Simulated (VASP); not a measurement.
# Li (P6/mmm) in VASP: further runs, part 2 of 2

VASP 6.6.1.

**3. Single point, r2SCAN**

Contents of POSCAR:

```
Li
1.0
    4.9842243245      0.0000000000      0.0000000000
   -2.4921121622      4.3164648832      0.0000000000
    0.0000000000      0.0000000000      2.9330177793
Li
3
Direct
    0.0000000000      0.0000000000      0.0000000000
    0.3333333333      0.6666666667      0.5000000000
    0.6666666667      0.3333333333      0.5000000000
```

Contents of INCAR.step1:

```
  PREC = Accurate
  ENCUT = 520
  ISMEAR = 0
  SIGMA = 0.1
  LREAL = False
  LASPH = True
  NELM = 80
  NBANDS = 12
  GGA = PE
  ALGO = Normal
  EDIFF = 1E-4
  LWAVE = True
  LCHARG = False
```

Contents of INCAR.step2:

```
  PREC = Accurate
  ENCUT = 520
  EDIFF = 1E-6
  ISMEAR = 0
  SIGMA = 0.1
  LREAL = False
  LASPH = True
  NELM = 80
  ALGO = Normal
  ISIF = 2
  LWAVE = False
  LCHARG = True
  METAGGA = R2SCAN
  LMIXTAU = True
  LELF = True
  LVHAR = True
  NBANDS = 12
  ISTART = 1
```

Contents of KPOINTS:

```
regular mesh
0
Gamma
  12 12 16
```

Potentials or basis: VASP PAW PBE potentials, release 64 (Li_sv).

Run with:

```console
$ cat potpaw_PBE.64/Li_sv/POTCAR > POTCAR
$ cp INCAR.step1 INCAR
$ mpirun -np 1 vasp_std > vasp.out
$ cp INCAR.step2 INCAR
$ mpirun -np 1 vasp_std > vasp.out
```

OUTCAR:

```text
PREC = Accurate
   ENCUT = 520
   EDIFF = 1E-6
   ISMEAR = 0
   LREAL = False
   LASPH = True
   NELM = 80
   ISIF = 2
   METAGGA = R2SCAN
   ISTART = 1

 ion  position               nearest neighbor table
   1  0.000  0.000  0.000-
   2  0.333  0.667  0.500-
   3  0.667  0.333  0.500-

  LATTYP: Found a hexagonal cell.
 ALAT       =     4.9842243245
 C/A-ratio  =     0.5884602274

  Lattice vectors:

 A1 = (   4.9842243245,   0.0000000000,   0.0000000000)
 A2 = (  -2.4921121622,   4.3164648832,   0.0000000000)
 A3 = (   0.0000000000,   0.0000000000,   2.9330177793)

Analysis of symmetry for initial positions (statically):
=====================================================================
 Subroutine PRICEL returns:
 Original cell was already a primitive cell.

 Routine SETGRP: Setting up the symmetry group for a
 hexagonal supercell.

 Subroutine GETGRP returns: Found 24 space group operations
 (whereof 24 operations were pure point group operations)
 out of a pool of 24 trial point group operations.

The static configuration has the point symmetry D_6h.

Analysis of symmetry for dynamics (positions and initial velocities):
=====================================================================
 Subroutine PRICEL returns:
 Original cell was already a primitive cell.

 Routine SETGRP: Setting up the symmetry group for a
 hexagonal supercell.

 Subroutine GETGRP returns: Found 24 space group operations
 (whereof 24 operations were pure point group operations)
 out of a pool of 24 trial point group operations.

The dynamic configuration has the point symmetry D_6h.

 Subroutine INISYM returns: Found 24 space group operations
 (whereof 24 operations are pure point group operations),
 and found     1 'primitive' translations

[... 122 lines left out ...]
   LHFCALC =     F    Hartree Fock is set to
   AEXX    =    0.0000 exact exchange contribution
   IVDW    =     0    specifies the selected vdW correction
   LEPSILON=     F    determine dielectric tensor
   LRPA    =     F    only Hartree local field effects (RPA)
 non-spin polarized calculation
 Gauss-broadening in eV      SIGMA  =   0.10
  energy-cutoff  :      520.00
  volume of cell :       63.10
 maximum number of plane-waves:      1718
 NGX is ok and might be reduce to    40

 number of electron       8.9999994 magnetization

 Free energy of the ion-electron system (eV)
  ---------------------------------------------------
  ext. energy  EPLUGINS =         0.00000000
  ---------------------------------------------------
  free energy    TOTEN  =        -7.11549145 eV

  energy without entropy =       -7.10852753  energy(sigma->0) =       -7.11200949

 E-fermi :   0.5573     XC(G=0):  -7.3507

 val. band max:        0.5565434793   @ k =   0.4167   0.0833   0.0625
 cond. band min:       0.5589730055   @ k =   0.2500   0.0833   0.5000
 fundamental gap:      0.0024295262
 Fermi energy:         0.5572682658

 k-point     1 :       0.0000    0.0000    0.0000
  band No.  band energies     occupation
      1     -47.6886      2.00000
      2     -47.6696      2.00000
      3     -47.5695      2.00000
      4      -3.2612      2.00000
      5       2.7957      0.00000
      6       2.7960      0.00000
      7       2.8500      0.00000
      8       2.8502      0.00000
      9       6.7337      0.00000
     10       6.9285      0.00000
     11      11.3849      0.00000
     12      15.6745      0.00000
[... 331 lines left out ...]
 k-point    24 :       0.3333    0.0000    0.0625
  band No.  band energies     occupation
      1     -47.6841      2.00000
      2     -47.6732      2.00000
      3     -47.5694      2.00000
      4      -2.4739      2.00000
      5      -0.2928      2.00000
      6       0.9926      0.00000
      7       3.8462      0.00000
      8       6.6721      0.00000
      9       8.5892      0.00000
     10       9.9043      0.00000
     11      11.5255      0.00000
     12      12.1427      0.00000

 [... further k-points ...]

------------------------ aborting loop because EDIFF is reached ----------------------------------------

  FORCE on cell =-STRESS in cart. coord.  units (eV):
  Direction    XX          YY          ZZ          XY          YZ          ZX
  --------------------------------------------------------------------------------------
  -------------------------------------------------------------------------------------
  Total       -0.1191845     -0.1191845     -0.0764657     -0.0000000     -0.0000000     -0.0000000
  in kB       -3.0261453     -3.0261453     -1.9414967     -0.0000000     -0.0000000     -0.0000000
  external PRESSURE =      -2.6645958 kB  Pullay stress =       0.0000000 kB

 VOLUME and BASIS-vectors are now :
 -----------------------------------------------------------------------------
  energy-cutoff  :      520.00
  volume of cell :       63.10
      direct lattice vectors                 reciprocal lattice vectors
     4.984224325  0.000000000  0.000000000     0.200633024  0.115835531  0.000000000
    -2.492112162  4.316464883  0.000000000     0.000000000  0.231671061  0.000000000
     0.000000000  0.000000000  2.933017779     0.000000000  0.000000000  0.340945768

 POSITION                                       TOTAL-FORCE (eV/Angst)
 -----------------------------------------------------------------------------------
      0.00000      0.00000      0.00000         0.000000      0.000000      0.000000
     -0.00000      2.87764      1.46651         0.000000      0.000000      0.000000
      2.49211      1.43882      1.46651        -0.000000      0.000000      0.000000
 -----------------------------------------------------------------------------------
    total drift:                               -0.000000      0.000000      0.000000

  FREE ENERGIE OF THE ION-ELECTRON SYSTEM (eV)
  ---------------------------------------------------
  free  energy   TOTEN  =        -7.1154914495 eV

  energy  without entropy=       -7.1085275303  energy(sigma->0) =       -7.11200949
```

OUTCAR.step1:

```text
PREC = Accurate
   ENCUT = 520
   ISMEAR = 0
   LREAL = False
   LASPH = True
[... 586 lines left out ...]
      0.00000      0.00000      0.00000         0.000000     -0.000000      0.000000
     -0.00000      2.87764      1.46651         0.000000     -0.000000      0.000000
      2.49211      1.43882      1.46651        -0.000000      0.000000     -0.000000
 -----------------------------------------------------------------------------------
    total drift:                               -0.000000      0.000000      0.000000

  FREE ENERGIE OF THE ION-ELECTRON SYSTEM (eV)
  ---------------------------------------------------
  free  energy   TOTEN  =        -5.6806386292 eV

  energy  without entropy=       -5.6731146738  energy(sigma->0) =       -5.67687665
```

OSZICAR.step1:

```text
N       E                     dE             d eps       ncg     rms          rms(c)
DAV:   1     0.264028499495E+02    0.26403E+02   -0.35262E+03  4104   0.655E+02
DAV:   2     0.474218454399E+00   -0.25929E+02   -0.25223E+02  4864   0.151E+02
DAV:   3    -0.558690603771E+01   -0.60611E+01   -0.60035E+01  7944   0.387E+01
DAV:   4    -0.568388723705E+01   -0.96981E-01   -0.96919E-01  5128   0.810E+00
DAV:   5    -0.568608449646E+01   -0.21973E-02   -0.21971E-02  6488   0.998E-01    0.417E-01
DAV:   6    -0.568246541311E+01    0.36191E-02   -0.10263E-03  7584   0.170E-01    0.238E-01
DAV:   7    -0.568064093674E+01    0.18245E-02   -0.23036E-03  8144   0.224E-01    0.499E-02
DAV:   8    -0.568063862921E+01    0.23075E-05   -0.63193E-05  4268   0.764E-02
   1 F= -.56806386E+01 E0= -.56768767E+01  d E =-.752396E-02
```

Wall time 12 min (1 thread of Intel Xeon Platinum 8375C at 2.90GHz (Ice Lake), shared host); peak memory 0.25 GiB.

What came out:

```
Free energy            : -7.1155 eV
Band gap on the k mesh : zero (an odd number of electrons rules out a gap without spin polarisation)
```

Caveat: the cutoff is under 1.25 times the usual one of these potentials, so pressure, stress and relaxed cells hold a basis-set (Pulay) error; the PAW data sets were made with another functional, which shifts forces and pressure a little.
